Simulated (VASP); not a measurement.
Input of a VASP 6.6.1 run:

Contents of INCAR:

```
SYSTEM = Cu
PREC     = Accurate       ! precision mode
ENCUT    = 520            ! plane-wave cutoff, eV
EDIFF    = 1E-7           ! SCF threshold, eV
ISMEAR   = 1              ! smearing method
SIGMA    = 0.1            ! smearing width, eV
LREAL    = Auto         
LASPH    = .TRUE.         ! aspherical terms in the spheres
NELM     = 100            ! most SCF steps
ALGO     = Fast           ! electronic algorithm
ISIF     = 2              ! what is computed and relaxed
LWAVE    = .FALSE.        ! write WAVECAR
LCHARG   = .FALSE.        ! write CHGCAR
GGA      = PS             ! functional
NBANDS   = 168            ! bands
```

Contents of KPOINTS:

```
Automatic mesh
0
G
  4 4 4
  0 0 0
```

POSCAR

```
Cu
1.0
    0.0000000000      5.3454650035      5.3454650035
    5.3454650035      0.0000000000      5.3454650035
    5.3454650035      5.3454650035      0.0000000000
Cu
27
Direct
    0.0000000000      0.0000000000      0.0000000000
    0.0000000000      0.0000000000      0.3333333333
    0.0000000000      0.0000000000      0.6666666667
    0.0000000000      0.3333333333      0.0000000000
    0.0000000000      0.3333333333      0.3333333333
    0.0000000000      0.3333333333      0.6666666667
    0.0000000000      0.6666666667      0.0000000000
    0.0000000000      0.6666666667      0.3333333333
    0.0000000000      0.6666666667      0.6666666667
    0.3333333333      0.0000000000      0.0000000000
    0.3333333333      0.0000000000      0.3333333333
    0.3333333333      0.0000000000      0.6666666667
    0.3333333333      0.3333333333      0.0000000000
    0.3333333333      0.3333333333      0.3333333333
    0.3333333333      0.3333333333      0.6666666667
    0.3333333333      0.6666666667      0.0000000000
    0.3333333333      0.6666666667      0.3333333333
    0.3333333333      0.6666666667      0.6666666667
    0.6666666667      0.0000000000      0.0000000000
    0.6666666667      0.0000000000      0.3333333333
    0.6666666667      0.0000000000      0.6666666667
    0.6666666667      0.3333333333      0.0000000000
    0.6666666667      0.3333333333      0.3333333333
    0.6666666667      0.3333333333      0.6666666667
    0.6666666667      0.6666666667      0.0000000000
    0.6666666667      0.6666666667      0.3333333333
    0.6666666667      0.6666666667      0.6666666667
```

Potentials or basis: VASP PAW PBE potentials, release 64 (Cu).

Command:

```sh
$ cat potpaw_PBE.64/Cu/POTCAR > POTCAR
$ mpirun -np 1 vasp_std > vasp.out
```

Question: Estimate the band gap on the k mesh.

Answer: Zero (an odd number of electrons rules out a gap without spin polarisation).

Question: Estimate the pressure.

Answer: 0.6 GPa.

Caveat: the PAW data sets were made with another functional, which shifts forces and pressure a little.

The PBEsol single point behind this (27 atoms in its input) took 9.7 min of wall time on one MPI rank of Intel Xeon 6975P-C (Granite Rapids). The host was shared with other jobs.
